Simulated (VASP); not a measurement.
Input of a VASP 6.6.1 run:

File INCAR:

```
PREC = Accurate ; ENCUT = 600
EDIFF = 1E-7 ; ISMEAR = 0
SIGMA = 0.2 ; LREAL = False
LASPH = True ; NELM = 120
ALGO = Normal ; ISIF = 3
LWAVE = False ; LCHARG = False
GGA = PE ; IBRION = 2
NSW = 36 ; EDIFFG = -0.08
GGA_COMPAT = False ; NELMIN = 4
```

KPOINTS

```
Automatic mesh
0
Gamma
  6 6 5
```

Contents of POSCAR:

```
PbC
1.0
    3.6795999900      0.0000000000      0.0000000000
   -1.8398000000      3.1866270700      0.0000000000
    0.0000000000      0.0000000000      4.0086626200
Pb C
1 1
Direct
    0.0000000000      0.0000000000      0.5000000000
    0.0000000000      0.0000000000      0.0000000000
```

Potentials or basis: VASP PAW PBE potentials, release 64 (Pb_d, C).

The run is started by

```sh
$ cat potpaw_PBE.64/Pb_d/POTCAR potpaw_PBE.64/C/POTCAR > POTCAR
$ mpirun -np 1 vasp_std > vasp.out
```

(1) What does it give for the relaxed cell?

(2) Estimate the space group after relaxing (to 0.1 Å).

Results:

(1) a = 3.304 Å, b = 3.304 Å, c = 4.725 Å, α = 90.00°, β = 90.00°, γ = 120.00°.

(2) P6/mmm (No. 191).

Caveat: a cell axis changed by over 15 % at a fixed basis, so the end point is rough.

Time and hardware: the PBE cell relaxation behind this (2 atoms in its input) took 4 min on one MPI rank of Intel Xeon (Emerald Rapids). The host was shared with other jobs.
